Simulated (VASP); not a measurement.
## BeAl35HN36 (a cell with a defect): single point with PBE

BeAl35HN36 (a cell with a defect):

```
CELL_PARAMETERS angstrom
9.38927 0.00000 0.00000
-4.69464 8.13135 0.00000
0.00000 0.00000 10.03481
ATOMIC_POSITIONS crystal
Al 0.22396 0.11237 0.24994
Al 0.10969 0.21247 0.50508
Al 0.22544 0.11185 0.75179
Al 0.11275 0.22280 0.99830
Al 0.22562 0.44613 0.24126
Al 0.10996 0.56393 0.50498
Al 0.22851 0.44767 0.74665
Al 0.11279 0.55690 0.99831
Al 0.22396 0.77840 0.24993
Al 0.11354 0.89020 0.50073
Al 0.22545 0.78044 0.75179
Al 0.11289 0.88993 0.00111
Al 0.55682 0.11186 0.25162
Al 0.44689 0.22754 0.50121
Al 0.55721 0.11207 0.75119
Al 0.44704 0.22444 0.00146
Al 0.55574 0.44743 0.25503
Al 0.55676 0.44615 0.74824
Al 0.44706 0.55702 0.99883
Al 0.55557 0.77511 0.25497
Al 0.44683 0.88641 0.50124
Al 0.55669 0.77749 0.74828
Al 0.44702 0.88962 0.00143
Al 0.88899 0.10960 0.24927
Al 0.77637 0.22171 0.50147
Al 0.89005 0.11160 0.75120
Al 0.77937 0.22319 0.00103
Al 0.88913 0.44628 0.24940
Al 0.77682 0.55686 0.50070
Al 0.89017 0.44532 0.75115
Al 0.77848 0.55646 0.00057
Al 0.89040 0.77862 0.25077
Al 0.77666 0.88685 0.50064
Al 0.89100 0.77892 0.75089
Al 0.77842 0.88893 0.00058
N 0.22438 0.11176 0.44082
N 0.11194 0.22147 0.18845
N 0.22456 0.11212 0.94161
N 0.11360 0.22242 0.69251
N 0.18275 0.42450 0.42959
N 0.11207 0.55672 0.18850
N 0.22462 0.44603 0.93878
N 0.11377 0.55756 0.69249
N 0.22440 0.77998 0.44082
N 0.11303 0.88966 0.19151
N 0.22455 0.77991 0.94160
N 0.11359 0.88996 0.69134
N 0.55521 0.11136 0.44206
N 0.44707 0.22463 0.19272
N 0.55704 0.11229 0.94217
N 0.44668 0.22293 0.69155
N 0.55336 0.45199 0.44526
N 0.44617 0.55624 0.18904
N 0.55703 0.44577 0.93953
N 0.44867 0.55758 0.68334
N 0.55313 0.76889 0.44522
N 0.44703 0.88883 0.19267
N 0.55698 0.77873 0.93954
N 0.44669 0.89018 0.69158
N 0.88731 0.10915 0.44123
N 0.77962 0.22301 0.19180
N 0.88973 0.11176 0.94132
N 0.77991 0.22311 0.69162
N 0.88745 0.44583 0.44139
N 0.77776 0.55631 0.19147
N 0.88980 0.44547 0.94128
N 0.78061 0.55688 0.69131
N 0.89143 0.77953 0.44136
N 0.77762 0.88765 0.19145
N 0.89069 0.77910 0.94150
N 0.78052 0.88997 0.69126
Be 0.49129 0.57927 0.51532
H 0.06037 0.36279 0.39723
```

| Quantity | Value |
| --- | --- |
| Program | VASP 6.6.1 |
| Task | single point |
| Functional | PBE |
| Potentials or basis | VASP PAW PBE potentials, release 64 (Al, N, Be, H) |
| Cutoff | 520 eV |
| k mesh | 1 × 1 × 1, shifted |
| Occupations | gaussian, width 0.01 eV |
| Spin | no spin polarisation |

```yaml
Pressure: -0.2 GPa
Largest_force: 0.062 eV/Å
Band_gap_on_the_k_mesh: 5.29 eV
```

Forces in eV/Å, atoms in the order of the input:
```
Al   0.028 -0.014  0.003
Al  -0.014 -0.006  0.014
Al   0.028 -0.011  0.000
Al  -0.026  0.014  0.000
Al   0.025 -0.017 -0.001
Al  -0.025  0.012 -0.005
Al   0.028 -0.019 -0.001
Al  -0.028  0.013  0.002
Al   0.027 -0.016  0.001
Al  -0.020  0.019  0.000
Al   0.029 -0.015  0.000
Al  -0.027  0.016  0.003
Al   0.025 -0.015  0.003
Al  -0.023  0.004  0.001
Al   0.025 -0.016  0.000
Al  -0.027  0.016  0.000
Al   0.024 -0.014 -0.004
Al   0.022 -0.019  0.004
Al  -0.028  0.015 -0.005
Al   0.028 -0.010 -0.004
Al  -0.031  0.023  0.004
Al   0.028 -0.018 -0.002
Al  -0.026  0.015  0.000
Al   0.031 -0.016  0.003
Al  -0.023  0.012  0.002
Al   0.024 -0.014  0.001
Al  -0.027  0.016  0.004
Al   0.028 -0.020  0.000
Al  -0.027  0.015  0.006
Al   0.027 -0.020  0.001
Al  -0.027  0.014  0.003
Al   0.024 -0.014 -0.001
Al  -0.027  0.028  0.001
Al   0.025 -0.016  0.002
Al  -0.025  0.015  0.002
N    0.040 -0.031 -0.003
N   -0.037  0.026 -0.006
N    0.040 -0.023 -0.003
N   -0.032  0.023  0.006
N    0.017  0.046 -0.009
N   -0.042  0.025 -0.003
N    0.039 -0.024  0.000
N   -0.039  0.021 -0.006
N    0.035 -0.037 -0.002
N   -0.038  0.023  0.000
N    0.038 -0.024 -0.001
N   -0.040  0.021 -0.003
N    0.036 -0.015  0.002
N   -0.042  0.021 -0.002
N    0.040 -0.021 -0.002
N   -0.041  0.025 -0.002
N    0.037 -0.026 -0.009
N   -0.039  0.022  0.005
N    0.039 -0.020  0.000
N   -0.034  0.019 -0.009
N    0.050 -0.016 -0.009
N   -0.037  0.019  0.001
N    0.039 -0.022  0.003
N   -0.039  0.022 -0.003
N    0.038 -0.047  0.014
N   -0.039  0.023 -0.002
N    0.040 -0.020 -0.003
N   -0.037  0.025  0.000
N    0.037 -0.026 -0.005
N   -0.041  0.027 -0.002
N    0.041 -0.021 -0.002
N   -0.042  0.025 -0.005
N    0.043 -0.026  0.000
N   -0.033  0.024  0.001
N    0.040 -0.024  0.000
N   -0.041  0.026 -0.002
Be  -0.016 -0.009  0.035
H   -0.023  0.010 -0.011
```

Stress tensor (GPa, compression positive):
```
-0.23 -0.01  0.23
-0.01 -0.62  0.12
 0.23  0.12  0.28
```

Levels at points of the mesh, in eV from the valence-band top:
```csv
k point,band 141,band 142,band 143,band 144,band 145,band 146,band 147,band 148
"(0.25, 0.25, 0.25)",-0.17,-0.15,-0.13,0.00,5.33,5.41,5.46,5.60
```

It took 24 min on 1 thread of Intel(R) Xeon(R) Platinum 8559C (Emerald Rapids), on a shared host, peak memory 1.1 GiB.
